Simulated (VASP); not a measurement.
# RbBr (P1) in VASP: single point with r2SCAN

Aim: the single point of RbBr with r2SCAN.

All numbers are computed with VASP 6.6.1; they aren't measurements. Logs are shortened: lines on timing, memory, paths and dates and some standing lists are left out, and cuts for length are marked.

**1. The cell of the first run**

The typed cell holds 4 atoms: a = 5.876 Å, b = 5.876 Å, c = 6.854 Å, α = 90.00°, β = 90.00°, γ = 120.00°.

**2. Single point, r2SCAN**

File POSCAR:

```
RbBr
1.0
    5.8758980000      0.0000000000      0.0000000000
   -2.9379490000      5.0886770000      0.0000000000
    0.0000000000      0.0000000000      6.8537220000
Rb Br
2 2
Direct
    0.3311118572      0.6686775364     -0.0653455159
    0.6674838723      0.3338329393      0.4437181724
    0.3352618524      0.6620718902      0.4345627091
    0.6680953712      0.3323952375      0.9383281084
```

File INCAR.step1:

```
SYSTEM = RbBr
ALGO = Normal ; EDIFF = 1E-4
ENCUT = 520 ; GGA = PE
ISMEAR = -1 ; LASPH = .TRUE.
LCHARG = .FALSE. ; LREAL = .FALSE.
LWAVE = .TRUE. ; NBANDS = 24
NELM = 100 ; PREC = Accurate
SIGMA = 0.026
```

File INCAR.step2:

```
SYSTEM = RbBr
ALGO = Normal ; EDIFF = 1E-6
ENCUT = 520 ; ISIF = 2
ISMEAR = -1 ; ISTART = 1
LASPH = .TRUE. ; LCHARG = .FALSE.
LMIXTAU = .TRUE. ; LREAL = .FALSE.
LWAVE = .FALSE. ; METAGGA = R2SCAN
NBANDS = 24 ; NELM = 100
PREC = Accurate ; SIGMA = 0.026
```

File KPOINTS:

```
k-points
0
G
  6 6 2
  0 0 0
```

Potentials or basis: VASP PAW PBE potentials, release 64 (Rb_sv, Br).

On the command line:

```console
cat potpaw_PBE.64/Rb_sv/POTCAR potpaw_PBE.64/Br/POTCAR > POTCAR
cp INCAR.step1 INCAR
mpirun -np 1 vasp_std > vasp.out
cp INCAR.step2 INCAR
mpirun -np 1 vasp_std > vasp.out
```

OUTCAR:

```text
SYSTEM = RbBr
   EDIFF = 1E-6
   ENCUT = 520
   ISIF = 2
   ISMEAR = -1
   ISTART = 1
   LASPH = .TRUE.
   LREAL = .FALSE.
   METAGGA = R2SCAN
   NELM = 100
   PREC = Accurate

 ion  position               nearest neighbor table
   1  0.331  0.669  0.935-   4 3.37   4 3.38   4 3.43   3 3.43   3 3.43   2 4.77   2 4.77   2 4.79
                             2 4.86   2 4.86   2 4.88
   2  0.667  0.334  0.444-   3 3.36   4 3.39   3 3.40   3 3.42   4 3.46   1 4.77   1 4.77   1 4.79
                             1 4.86   1 4.86   1 4.88
   3  0.335  0.662  0.435-   2 3.36   2 3.40   2 3.42   1 3.43   1 3.43
   4  0.668  0.332  0.938-   1 3.37   1 3.38   2 3.39   1 3.43   2 3.46

  LATTYP: Found a hexagonal cell.
 ALAT       =     5.8758980000
 C/A-ratio  =     1.1664126913

  Lattice vectors:

 A1 = (   5.8758980000,   0.0000000000,   0.0000000000)
 A2 = (  -2.9379490000,   5.0886770000,   0.0000000000)
 A3 = (   0.0000000000,   0.0000000000,   6.8537220000)

Analysis of symmetry for initial positions (statically):
=====================================================================
 Subroutine PRICEL returns:
 Original cell was already a primitive cell.

 Routine SETGRP: Setting up the symmetry group for a
 hexagonal supercell.

 Subroutine GETGRP returns: Found  1 space group operations
 (whereof  1 operations were pure point group operations)
 out of a pool of 24 trial point group operations.

The static configuration has the point symmetry C_1 .

Analysis of symmetry for dynamics (positions and initial velocities):
=====================================================================
 Subroutine PRICEL returns:
 Original cell was already a primitive cell.

 Routine SETGRP: Setting up the symmetry group for a
 hexagonal supercell.

 Subroutine GETGRP returns: Found  1 space group operations
 (whereof  1 operations were pure point group operations)
 out of a pool of 24 trial point group operations.

The dynamic configuration has the point symmetry C_1 .

 Subroutine INISYM returns: Found  1 space group operations
 (whereof  1 operations are pure point group operations),
 and found     1 'primitive' translations

----------------------------------------------------------------------------------------

                                     Primitive cell

  volume of cell :     204.9300

  direct lattice vectors                    reciprocal lattice vectors
     5.875898000  0.000000000  0.000000000     0.170186753  0.098257366  0.000000000
    -2.937949000  5.088677000  0.000000000     0.000000000  0.196514733  0.000000000
     0.000000000  0.000000000  6.853722000     0.000000000  0.000000000  0.145906122

  length of vectors
     5.875898000  5.875898054  6.853722000     0.196514734  0.196514733  0.145906122

  position of ions in fractional coordinates (direct lattice)
     0.331111857  0.668677536  0.934654484
     0.667483872  0.333832939  0.443718172
     0.335261852  0.662071890  0.434562709
     0.668095371  0.332395238  0.938328108

  ion indices of the primitive-cell ions
   primitive index   ion index
                 1           1
                 2           2
                 3           3
                 4           4

----------------------------------------------------------------------------------------

 KPOINTS: k-points

Automatic generation of k-mesh.
 Grid dimensions read from file:
 generate k-points for:    6    6    2

 Generating k-lattice:

  Cartesian coordinates                     Fractional coordinates (reciprocal lattice)
     0.028364459  0.016376228  0.000000000     0.166666667  0.000000000  0.000000000
     0.000000000  0.032752455  0.000000000     0.000000000  0.166666667  0.000000000
     0.000000000  0.000000000  0.072953061     0.000000000  0.000000000  0.500000000

  Length of vectors
     0.032752456  0.032752455  0.072953061

  Shift w.r.t. Gamma in fractional coordinates (k-lattice)
     0.000000000  0.000000000  0.000000000

 Subroutine IBZKPT returns following result:
 ===========================================

 Found     40 irreducible k-points:

 Following reciprocal coordinates:
            Coordinates               Weight
  0.000000  0.000000  0.000000      1.000000
  0.166667  0.000000  0.000000      2.000000
  0.000000  0.166667  0.000000      2.000000
 -0.166667  0.166667  0.000000      2.000000
  0.333333  0.000000  0.000000      2.000000
  0.000000  0.333333  0.000000      2.000000
[... 16 lines left out ...]
  0.000000  0.166667  0.500000      2.000000
 -0.166667  0.166667  0.500000      2.000000
 [... further k-points ...]
   k-points           NKPTS =     40   k-points in BZ     NKDIM =     40   number of bands    NBANDS=     24
   number of dos      NEDOS =    301   number of ions     NIONS =      4
   total plane-waves  NPLWV = 124416
   dimension x,y,z NGX =    48 NGY =   48 NGZ =   54
   dimension x,y,z NGXF=    96 NGYF=   96 NGZF=  108
   ions per type =               2   2
   NGX,Y,Z   is equivalent  to a cutoff of  13.58, 13.58, 13.10 a.u.
   NGXF,Y,Z  is equivalent  to a cutoff of  27.16, 27.16, 26.20 a.u.
 SYSTEM =  RbBr
   PREC   = accura    normal or accurate (medium, high low for compatibility)
   ISTART =      1    job   : 0-new  1-cont  2-samecut
   ICHARG =      0    charge: 1-file 2-atom 10-const
   ISPIN  =      1    spin polarized calculation?
   LNONCOLLINEAR =      F non collinear calculations
   LSORBIT =      F    spin-orbit coupling
   LASPH  =      T    aspherical Exc in radial PAW
   ENCUT  =  520.0 eV  38.22 Ry    6.18 a.u.  10.93 10.93 12.74*2*pi/ulx,y,z
   NELM   =    100;   NELMIN=  2; NELMDL=  0     # of ELM steps
   EDIFF  = 0.1E-05   stopping-criterion for ELM
   LREAL  =      F    real-space projection
   EDIFFG = 0.1E-04   stopping-criterion for IOM
   NSW    =      0    number of steps for IOM
   IBRION =     -1    ionic relax: 0-MD 1-quasi-New 2-CG
   NFREE  =      0    steps in history (QN), initial steepest desc. (CG)
   ISIF   =      2    stress and relaxation
   ISYM   =      2    0-nonsym 1-usesym 2-fastsym
   POTIM  = 0.5000    time-step for ionic-motion
   TEBEG  =    0.0;   TEEND  =   0.0 temperature during run
   PSTRESS=    0.0 pullay stress
   NELECT =      32.0000    total number of electrons
   NUPDOWN=      -1.0000    fix difference up-down
   EMIN   =  10.00;   EMAX   =-10.00  energy-range for DOS
   EFERMI =   0.00;   METHOD = LEGACY
   ISMEAR =    -1;   SIGMA  =   0.03  broadening in eV -4-tet -1-fermi 0-gaus
   EFERMI_NEDOS =   21; number of points for ismear=-14 and -15
   IALGO  =     38    algorithm
   IMIX   =      4    mixing-type and parameters
     AMIX     =   0.40;   BMIX     =  1.00
     AMIX_MAG =   1.60;   BMIX_MAG =  1.00
  volume/ion in A,a.u.               =      51.23       345.73
  Fermi-wavevector in a.u.,A,eV,Ry     =   0.881569  1.665924 10.573956  0.777164
  Thomas-Fermi vector in A             =   2.002083
   LORBIT       =      0    0 simple, 1 ext, 2 COOP (PROOUT), +10 PAW based schemes
   METAGGA = R2SCAN    functional components
   LHFCALC =     F    Hartree Fock is set to
   AEXX    =    0.0000 exact exchange contribution
   IVDW    =     0    specifies the selected vdW correction
   LEPSILON=     F    determine dielectric tensor
   LRPA    =     F    only Hartree local field effects (RPA)
 non-spin polarized calculation
  energy-cutoff  :      520.00
  volume of cell :      204.93
 maximum number of plane-waves:      5544
 NGX is ok and might be reduce to    48

 number of electron      32.0000000 magnetization

 Free energy of the ion-electron system (eV)
  ---------------------------------------------------
  ext. energy  EPLUGINS =         0.00000000
  ---------------------------------------------------
  free energy    TOTEN  =       -62.03942929 eV

  energy without entropy =      -62.03942929  energy(sigma->0) =      -62.03942929

 E-fermi :  -2.4085     XC(G=0):  -6.4301

 val. band max:       -2.9481704611   @ k =   0.0000   0.0000   0.0000
 cond. band min:       1.7072078398   @ k =   0.0000   0.0000   0.0000
 fundamental gap:      4.6553783009
 Fermi energy:        -2.4084627568

 k-point     1 :       0.0000    0.0000    0.0000
  band No.  band energies     occupation
      1     -28.3190      2.00000
      2     -28.3090      2.00000
      3     -15.5023      2.00000
      4     -15.4586      2.00000
      5     -11.9766      2.00000
      6     -11.9328      2.00000
[... 16 lines left out ...]
     23       5.7899      0.00000
     24       5.9461      0.00000

 k-point     2 :       0.1667    0.0000    0.0000
  band No.  band energies     occupation
      1     -28.3182      2.00000
      2     -28.3094      2.00000
      3     -15.5094      2.00000
      4     -15.4711      2.00000
      5     -11.9677      2.00000
      6     -11.9367      2.00000
[... 16 lines left out ...]
     23       5.7950      0.00000
     24       6.0200      0.00000

 k-point     3 :       0.0000    0.1667    0.0000
  band No.  band energies     occupation
      1     -28.3182      2.00000
      2     -28.3094      2.00000
      3     -15.5093      2.00000
      4     -15.4708      2.00000
      5     -11.9678      2.00000
      6     -11.9370      2.00000
[... 16 lines left out ...]
     23       5.7850      0.00000
     24       6.0218      0.00000
[... 514 lines left out ...]
 k-point    23 :       0.0000    0.1667    0.5000
  band No.  band energies     occupation
      1     -28.3144      2.00000
      2     -28.3130      2.00000
      3     -15.5232      2.00000
      4     -15.5176      2.00000
      5     -11.9096      2.00000
      6     -11.9036      2.00000
[... 16 lines left out ...]
     23       6.2194      0.00000
     24       6.3375      0.00000

 k-point    24 :      -0.1667    0.1667    0.5000
  band No.  band energies     occupation
      1     -28.3144      2.00000
      2     -28.3130      2.00000
      3     -15.5230      2.00000
      4     -15.5179      2.00000
      5     -11.9098      2.00000
      6     -11.9037      2.00000
[... 16 lines left out ...]
     23       6.2301      0.00000
     24       6.3544      0.00000

 [... further k-points ...]

------------------------ aborting loop because EDIFF is reached ----------------------------------------

  FORCE on cell =-STRESS in cart. coord.  units (eV):
  Direction    XX          YY          ZZ          XY          YZ          ZX
  --------------------------------------------------------------------------------------
  -------------------------------------------------------------------------------------
  Total        0.1488349      0.1027302      0.2785835      0.0172151     -0.0017695      0.0014992
  in kB        1.1636162      0.8031622      2.1780123      0.1345904     -0.0138345      0.0117210
  external PRESSURE =       1.3815969 kB  Pullay stress =       0.0000000 kB

 VOLUME and BASIS-vectors are now :
 -----------------------------------------------------------------------------
  energy-cutoff  :      520.00
  volume of cell :      204.93
      direct lattice vectors                 reciprocal lattice vectors
     5.875898000  0.000000000  0.000000000     0.170186753  0.098257366  0.000000000
    -2.937949000  5.088677000  0.000000000     0.000000000  0.196514733  0.000000000
     0.000000000  0.000000000  6.853722000     0.000000000  0.000000000  0.145906122

 POSITION                                       TOTAL-FORCE (eV/Angst)
 -----------------------------------------------------------------------------------
     -0.01896      3.40268      6.40586         0.040598     -0.020290      0.024245
      2.94128      1.69877      3.04112         0.025826     -0.030705     -0.075236
      0.02483      3.36907      2.97837        -0.031649      0.034501      0.017501
      2.94910      1.69145      6.43104        -0.034775      0.016494      0.033489
 -----------------------------------------------------------------------------------
    total drift:                               -0.000805      0.000366     -0.003458

  FREE ENERGIE OF THE ION-ELECTRON SYSTEM (eV)
  ---------------------------------------------------
  free  energy   TOTEN  =       -62.0394292912 eV

  energy  without entropy=      -62.0394292911  energy(sigma->0) =      -62.03942929
```

It took 7.9 min on 1 thread of Intel Xeon Platinum 8559C (Emerald Rapids), shared host; peak memory 0.44 GiB.

What came out:

```
Free energy            : -62.0394 eV
Pressure               : 0.1 GPa
Largest force          : 0.085 eV/Å
Band gap on the k mesh : 4.66 eV
```

Forces in eV/Å, atoms in the order of the input:
```
Rb   0.041 -0.020  0.024
Rb   0.026 -0.031 -0.075
Br  -0.032  0.035  0.018
Br  -0.035  0.016  0.033
```

Caveat: the k points lie up to 0.46 Å⁻¹ apart; the atoms stand as in a frame of molecular dynamics; the structure was generated, so it needn't be the stable form of RbBr; the PAW data sets were made with another functional, which shifts forces and pressure a little. A k mesh can miss the band edges.
